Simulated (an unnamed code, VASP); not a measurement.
# Two plane-wave programs on LiH

The input POSCAR:

```
LiH
1.0
    0.0000000000      2.0029948666      2.0029948666
    2.0029948666      0.0000000000      2.0029948666
    2.0029948666      2.0029948666      0.0000000000
Li H
1 1
Direct
    0.0000000000      0.0000000000      0.0000000000
    0.5000000000      0.5000000000      0.5000000000
```

Contents of INCAR.step1:

```
ALGO     = Normal         # electronic algorithm
EDIFF    = 1E-5           # SCF threshold, eV
ENCUT    = 520            # plane-wave cutoff, eV
GGA      = PE             # functional
ISIF     = 2              # what is computed and relaxed
ISMEAR   = 0              # smearing method
LASPH    = True           # aspherical terms in the spheres
LREAL    = False          # projectors in reciprocal space
LWAVE    = True           # write WAVECAR
NBANDS   = 9              # bands
NELM     = 60             # most SCF steps
PREC     = Accurate       # precision mode
SIGMA    = 0.01           # smearing width, eV
```

The input INCAR.step2:

```
AEXX     = 0.25           # exact-exchange fraction
ALGO     = Normal         # electronic algorithm
EDIFF    = 1E-7           # SCF threshold, eV
ENCUT    = 520            # plane-wave cutoff, eV
GGA      = PE             # functional
ISIF     = 2              # what is computed and relaxed
ISMEAR   = 0              # smearing method
ISTART   = 1            
LASPH    = True           # aspherical terms in the spheres
LCHARG   = True           # write CHGCAR
LELF     = True           # ELF
LHFCALC  = True           # exact exchange
LREAL    = False          # projectors in reciprocal space
LVHAR    = True         
LWAVE    = False          # write WAVECAR
NBANDS   = 9              # bands
NELM     = 60             # most SCF steps
PREC     = Accurate       # precision mode
PRECFOCK = Normal       
SIGMA    = 0.01           # smearing width, eV
```

The input KPOINTS:

```
k-points
0
Gamma
  8 8 8
```

Input for the unnamed code:

```yaml
crystal:
  lattice:
    - [0.0, 2.0029948666, 2.0029948666]
    - [2.0029948666, 0.0, 2.0029948666]
    - [2.0029948666, 2.0029948666, 0.0]
  atoms:
    - { symbol: Li, position: [0.0, 0.0, 0.0] }
    - { symbol: H, position: [0.5, 0.5, 0.5] }
kpoints:
  mp_grid: { grid: [8, 8, 8] }
  band_path:
    path:
      - [0.0, 0.0, 0.0]
      - [0.5, 0.0, 0.5]
      - [0.625, 0.25, 0.625]
      - [0.375, 0.375, 0.75]
      - [0.5, 0.5, 0.5]
      - [0.5, 0.25, 0.75]
      - [0.0, 0.5, 0.5]
    npoints: 1
hamiltonian:
  xc: pbe0
scf:
  occupations: { method: fixed }
  n_extra_bands: 4
output:
  forces: true
  stress: true
  eigenvalues: true
```

Alike in both runs: task single point; functional PBE0; k mesh 8 × 8 × 8; no spin polarisation.

|  | VASP | unnamed code |
| --- | --- | --- |
| version | VASP 6.6.1 | unnamed code |
| potentials or method | VASP PAW PBE potentials, release 64 (Li_sv, H) | plane waves, PAW |
| plane-wave cutoff (eV) | 520 | 420 |
| occupations | gaussian, width 0.01 eV | fixed |
| valence electrons in the cell | 4 | 4 |

|  | VASP | unnamed code | unnamed code less VASP |
| --- | --- | --- | --- |
| gap on the k mesh at the Fermi level (eV) | 4.67 | 4.66 | -0.015 |

The unnamed code's warnings: stress exchange threshold loose, stress scf threshold loose.

Noted on VASP's run: the cutoff is under 1.25 times that of the potentials, so the pressure is a little rough.

Time and hardware:

|  | unnamed code | VASP |
| --- | --- | --- |
| wall time | 15 s | not given |
| run on | 2 threads | 1 core |
| processor | Arm Neoverse V1 | Intel Xeon Platinum 8259CL (Skylake/Cascade Lake) |
| launch command | `dft run input.yaml --threads 2 --pin off --max-ram 2211MiB --backend cpu --events-out ev --progress --plain --runs-dir out` | `mpirun -np 1 vasp_std > vasp.out` |

Each run was timed once on a host shared with other jobs, which can slow it. A time includes anything else that the run computed. The unnamed code was a development build. These times show the scale of the cost.
